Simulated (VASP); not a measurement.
Fe:

```
CELL_PARAMETERS angstrom
-1.42016 1.42016 1.42016
1.42016 -1.42016 1.42016
1.42016 1.42016 -1.42016
ATOMIC_POSITIONS crystal
Fe 0.00000 0.00000 0.00000
```

Base run:

```yaml
Program: VASP 6.6.1
Functional: LDA
Potentials_or_basis: VASP PAW LDA potentials, release 64 (Fe)
Cutoff: 600 eV
k_mesh: 15 × 15 × 15
Occupations: fermi-dirac, width 0.1 eV
Spin: collinear spin, ferromagnetic start
Starting_moments: "[4.0] μB"
```

Its results: pressure -19.9 GPa; net moment 2.13 μB per cell; site moments Fe +2.10 μB.

The run is repeated on the same cell with these changes: k mesh from 15 × 15 × 15 to 8 × 8 × 8. What comes out?

Pressure -20.8 GPa; net moment 2.05 μB per cell; site moments Fe +2.03 μB.

Caveats: some runs use coarse meshes; the cell stands under tension (at least some runs).

Timing: of two timed runs behind this (LDA single point), the shorter took 6.9 s of wall time and the longer 28 s, on one MPI rank of Intel Xeon 8481C. Launch command: `mpirun -np 1 vasp_std > vasp.out`. The hosts were shared with other jobs, which can slow a run.
